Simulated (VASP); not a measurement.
# GaSb in VASP: a series of runs

The runs below take GaSb through single point, with PBE.

All numbers are computed with VASP 6.6.1; they aren't measurements. Logs are shortened: lines on timing, memory, paths and dates and some standing lists are left out, and cuts for length are marked.

## 1. The cell of the first run

Symmetry: I-4m2, No. 119, tetragonal system. Conventional cell: a = 4.357 Å, b = 4.357 Å, c = 6.107 Å, α = 90.00°, β = 90.00°, γ = 90.00°. Ga (site symmetry -4m2) has 4 Sb at 2.66 Å within 3.5 Å. Sb (site symmetry -4m2) has 4 Ga at 2.66 Å within 3.5 Å.

## 2. Single point, PBE (epitaxial xy strain +0.5%)

Input file INCAR:

```
SYSTEM = GaSb
PREC = Accurate ; ENCUT = 520
EDIFF = 1E-6 ; ISMEAR = -1
SIGMA = 0.02 ; LREAL = .False.
LASPH = .True. ; NELM = 60
ALGO = Normal ; ISIF = 2
LWAVE = .False. ; LCHARG = .False.
GGA = PE ; NBANDS = 16
```

Input file KPOINTS:

```
regular mesh
0
Gamma
  8 8 8
  0 0 0
```

Input file POSCAR:

```
GaSb
1.0
    0.0000000000      3.0812081940      3.0536152848
    3.0812081940      0.0000000000      3.0536152848
    3.0812081940      3.0812081940      0.0000000000
Ga Sb
1 1
Direct
    0.0000000000      0.0000000000      0.0000000000
    0.2500000000      0.2500000000      0.2500000000
```

Potentials or basis: VASP PAW PBE potentials, release 64 (Ga_d, Sb).

The run is started by

```sh
cat potpaw_PBE.64/Ga_d/POTCAR potpaw_PBE.64/Sb/POTCAR > POTCAR
mpirun -np 1 vasp_std > vasp.out
```

OUTCAR:

```text
SYSTEM = GaSb
   PREC = Accurate
   ENCUT = 520
   EDIFF = 1E-6
   ISMEAR = -1
   LREAL = .False.
   LASPH = .True.
   NELM = 60
   ISIF = 2
   GGA = PE

 ion  position               nearest neighbor table
   1  0.000  0.000  0.000-   2 2.66   2 2.66   2 2.66   2 2.66
   2  0.250  0.250  0.250-   1 2.66   1 2.66   1 2.66   1 2.66

  LATTYP: Found a body centered tetragonal cell.
 ALAT       =     4.3574864164
 C/A-ratio  =     1.4015489633

  Lattice vectors:

 A1 = (   0.0000000000,  -3.0812081940,  -3.0536152848)
 A2 = (   0.0000000000,   3.0812081940,  -3.0536152848)
 A3 = (   3.0812081940,   0.0000000000,   3.0536152848)

Analysis of symmetry for initial positions (statically):
=====================================================================
 Subroutine PRICEL returns:
 Original cell was already a primitive cell.

 Routine SETGRP: Setting up the symmetry group for a
 body centered tetragonal supercell.

 Subroutine GETGRP returns: Found  8 space group operations
 (whereof  8 operations were pure point group operations)
 out of a pool of 16 trial point group operations.

The static configuration has the point symmetry D_2d.

Analysis of symmetry for dynamics (positions and initial velocities):
=====================================================================
 Subroutine PRICEL returns:
 Original cell was already a primitive cell.

 Routine SETGRP: Setting up the symmetry group for a
 body centered tetragonal supercell.

 Subroutine GETGRP returns: Found  8 space group operations
 (whereof  8 operations were pure point group operations)
 out of a pool of 16 trial point group operations.

The dynamic configuration has the point symmetry D_2d.

 Subroutine INISYM returns: Found  8 space group operations
 (whereof  8 operations are pure point group operations),
 and found     1 'primitive' translations

----------------------------------------------------------------------------------------

                                     Primitive cell

  volume of cell :      57.9811

  direct lattice vectors                    reciprocal lattice vectors
     0.000000000  3.081208194  3.053615285    -0.162274007  0.162274007  0.163740338
     3.081208194  0.000000000  3.053615285     0.162274007 -0.162274007  0.163740338
     3.081208194  3.081208194  0.000000000     0.162274007  0.162274007 -0.163740338

  length of vectors
     4.338019161  4.338019161  4.357486416     0.281915954  0.281915954  0.281915954

  position of ions in fractional coordinates (direct lattice)
     0.000000000  0.000000000  0.000000000
     0.250000000  0.250000000  0.250000000

  ion indices of the primitive-cell ions
   primitive index   ion index
                 1           1
                 2           2

----------------------------------------------------------------------------------------

 KPOINTS: regular mesh

Automatic generation of k-mesh.
 Grid dimensions read from file:
 generate k-points for:    8    8    8

 Generating k-lattice:

  Cartesian coordinates                     Fractional coordinates (reciprocal lattice)
    -0.020284251  0.020284251  0.020467542     0.125000000  0.000000000  0.000000000
     0.020284251 -0.020284251  0.020467542     0.000000000  0.125000000  0.000000000
     0.020284251  0.020284251 -0.020467542    -0.000000000 -0.000000000  0.125000000

  Length of vectors
     0.035239494  0.035239494  0.035239494

  Shift w.r.t. Gamma in fractional coordinates (k-lattice)
     0.000000000  0.000000000  0.000000000

 Subroutine IBZKPT returns following result:
 ===========================================

 Found     59 irreducible k-points:

 Following reciprocal coordinates:
            Coordinates               Weight
  0.000000  0.000000  0.000000      1.000000
  0.125000  0.000000  0.000000      8.000000
  0.250000  0.000000  0.000000      8.000000
  0.375000  0.000000  0.000000      8.000000
  0.500000  0.000000  0.000000      4.000000
  0.125000  0.125000  0.000000      2.000000
[... 16 lines left out ...]
  0.250000  0.000000  0.125000     16.000000
  0.375000  0.000000  0.125000     16.000000
 [... further k-points ...]
   k-points           NKPTS =     59   k-points in BZ     NKDIM =     59   number of bands    NBANDS=     16
   number of dos      NEDOS =    301   number of ions     NIONS =      2
   total plane-waves  NPLWV =  32768
   dimension x,y,z NGX =    32 NGY =   32 NGZ =   32
   dimension x,y,z NGXF=    64 NGYF=   64 NGZF=   64
   ions per type =               1   1
   NGX,Y,Z   is equivalent  to a cutoff of  12.26, 12.26, 12.21 a.u.
   NGXF,Y,Z  is equivalent  to a cutoff of  24.53, 24.53, 24.42 a.u.
 SYSTEM =  GaSb
   PREC   = accura    normal or accurate (medium, high low for compatibility)
   ISTART =      0    job   : 0-new  1-cont  2-samecut
   ICHARG =      2    charge: 1-file 2-atom 10-const
   ISPIN  =      1    spin polarized calculation?
   LNONCOLLINEAR =      F non collinear calculations
   LSORBIT =      F    spin-orbit coupling
   LASPH  =      T    aspherical Exc in radial PAW
   ENCUT  =  520.0 eV  38.22 Ry    6.18 a.u.   8.07  8.07  8.10*2*pi/ulx,y,z
   NELM   =     60;   NELMIN=  2; NELMDL= -5     # of ELM steps
   EDIFF  = 0.1E-05   stopping-criterion for ELM
   LREAL  =      F    real-space projection
   EDIFFG = 0.1E-04   stopping-criterion for IOM
   NSW    =      0    number of steps for IOM
   IBRION =     -1    ionic relax: 0-MD 1-quasi-New 2-CG
   NFREE  =      0    steps in history (QN), initial steepest desc. (CG)
   ISIF   =      2    stress and relaxation
   ISYM   =      2    0-nonsym 1-usesym 2-fastsym
   POTIM  = 0.5000    time-step for ionic-motion
   TEBEG  =    0.0;   TEEND  =   0.0 temperature during run
   PSTRESS=    0.0 pullay stress
   NELECT =      18.0000    total number of electrons
   NUPDOWN=      -1.0000    fix difference up-down
   EMIN   =  10.00;   EMAX   =-10.00  energy-range for DOS
   EFERMI =   0.00;   METHOD = LEGACY
   ISMEAR =    -1;   SIGMA  =   0.02  broadening in eV -4-tet -1-fermi 0-gaus
   EFERMI_NEDOS =   21; number of points for ismear=-14 and -15
   IALGO  =     38    algorithm
   IMIX   =      4    mixing-type and parameters
     AMIX     =   0.40;   BMIX     =  1.00
     AMIX_MAG =   1.60;   BMIX_MAG =  1.00
  volume/ion in A,a.u.               =      28.99       195.64
  Fermi-wavevector in a.u.,A,eV,Ry     =   1.108503  2.094767 16.718551  1.228779
  Thomas-Fermi vector in A             =   2.245031
   LORBIT       =      0    0 simple, 1 ext, 2 COOP (PROOUT), +10 PAW based schemes
   GGA     = PE    functional components
   LHFCALC =     F    Hartree Fock is set to
   AEXX    =    0.0000 exact exchange contribution
   IVDW    =     0    specifies the selected vdW correction
   LEPSILON=     F    determine dielectric tensor
   LRPA    =     F    only Hartree local field effects (RPA)
 non-spin polarized calculation
  energy-cutoff  :      520.00
  volume of cell :       57.98
 maximum number of plane-waves:      1588
   NGX = 17   NGY = 17   NGZ = 17

 number of electron      17.9999993 magnetization

 Free energy of the ion-electron system (eV)
  ---------------------------------------------------
  ext. energy  EPLUGINS =         0.00000000
  ---------------------------------------------------
  free energy    TOTEN  =        -7.35502432 eV

  energy without entropy =       -7.35490106  energy(sigma->0) =       -7.35496269

 E-fermi :   4.7606     XC(G=0):  -9.0329

 val. band max:        4.7252606544   @ k =   0.0000   0.0000   0.0000
 cond. band min:       4.7758052517   @ k =   0.0000   0.0000   0.0000
 fundamental gap:      0.0505445973
 Fermi energy:         4.7605593094

 k-point     1 :       0.0000    0.0000    0.0000
  band No.  band energies     occupation
      1     -10.2679      2.00000
      2     -10.2679      2.00000
      3     -10.2666      2.00000
      4     -10.2203      2.00000
      5     -10.2191      2.00000
      6      -6.6464      2.00000
[... 8 lines left out ...]
     15      13.2363      0.00000
     16      13.3805      0.00000

 k-point     2 :       0.1250    0.0000    0.0000
  band No.  band energies     occupation
      1     -10.2714      2.00000
      2     -10.2661      2.00000
      3     -10.2653      2.00000
      4     -10.2205      2.00000
      5     -10.2193      2.00000
      6      -6.4890      2.00000
[... 8 lines left out ...]
     15      12.4793      0.00000
     16      12.5770      0.00000

 k-point     3 :       0.2500    0.0000    0.0000
  band No.  band energies     occupation
      1     -10.2807      2.00000
      2     -10.2622      2.00000
      3     -10.2614      2.00000
      4     -10.2207      2.00000
      5     -10.2194      2.00000
      6      -6.0412      2.00000
[... 8 lines left out ...]
     15      12.2976      0.00000
     16      12.3378      0.00000

 k-point     4 :       0.3750    0.0000    0.0000
  band No.  band energies     occupation
      1     -10.2899      2.00000
      2     -10.2588      2.00000
      3     -10.2581      2.00000
      4     -10.2205      2.00000
      5     -10.2190      2.00000
      6      -5.4219      2.00000
[... 8 lines left out ...]
     15      13.2427      0.00000
     16      13.2711      0.00000
[... 324 lines left out ...]
 k-point    22 :       0.1250    0.0000    0.1250
  band No.  band energies     occupation
      1     -10.2748      2.00000
      2     -10.2644      2.00000
      3     -10.2634      2.00000
      4     -10.2208      2.00000
      5     -10.2192      2.00000
      6      -6.4368      2.00000
[... 8 lines left out ...]
     15      11.6269      0.00000
     16      13.5395      0.00000

 k-point    23 :       0.2500    0.0000    0.1250
  band No.  band energies     occupation
      1     -10.2825      2.00000
      2     -10.2609      2.00000
      3     -10.2598      2.00000
      4     -10.2219      2.00000
      5     -10.2190      2.00000
      6      -6.0831      2.00000
[... 8 lines left out ...]
     15      12.7464      0.00000
     16      13.3131      0.00000

 k-point    24 :       0.3750    0.0000    0.1250
  band No.  band energies     occupation
      1     -10.2906      2.00000
      2     -10.2579      2.00000
      3     -10.2563      2.00000
      4     -10.2220      2.00000
      5     -10.2188      2.00000
      6      -5.5024      2.00000
[... 8 lines left out ...]
     15      13.1512      0.00000
     16      13.9271      0.00000

 [... further k-points ...]
[... 5 lines left out ...]
  --------------------------------------------------------------------------------------
  -------------------------------------------------------------------------------------
  Total        0.5868380      0.5868380      0.7125061      0.0000000      0.0000000      0.0000000
  in kB       16.2159493     16.2159493     19.6885063      0.0000000      0.0000000      0.0000000
  external PRESSURE =      17.3734683 kB  Pullay stress =       0.0000000 kB

 VOLUME and BASIS-vectors are now :
 -----------------------------------------------------------------------------
  energy-cutoff  :      520.00
  volume of cell :       57.98
      direct lattice vectors                 reciprocal lattice vectors
     0.000000000  3.081208194  3.053615285    -0.162274007  0.162274007  0.163740338
     3.081208194  0.000000000  3.053615285     0.162274007 -0.162274007  0.163740338
     3.081208194  3.081208194  0.000000000     0.162274007  0.162274007 -0.163740338

 POSITION                                       TOTAL-FORCE (eV/Angst)
 -----------------------------------------------------------------------------------
      0.00000      0.00000      0.00000        -0.000000     -0.000000     -0.000000
      1.54060      1.54060      1.52681         0.000000      0.000000      0.000000
 -----------------------------------------------------------------------------------
    total drift:                                0.000002      0.000002      0.000002

  FREE ENERGIE OF THE ION-ELECTRON SYSTEM (eV)
  ---------------------------------------------------
  free  energy   TOTEN  =        -7.3550243230 eV

  energy  without entropy=       -7.3549010594  energy(sigma->0) =       -7.35496269
```

Wall time 31 s (1 thread of AMD EPYC 7R43 (Zen 3), shared host); peak memory 0.17 GiB.

What came out:

- Free energy: -7.3550 eV
- Pressure: 1.7 GPa
- Band gap on the k mesh: 0.05 eV, direct

Caveat: the cell differs from its parent crystal (epitaxial xy strain +0.5%); spin-orbit coupling is left out, which moves the levels of the heavy elements.

(Part 1 of 2 ends here.)
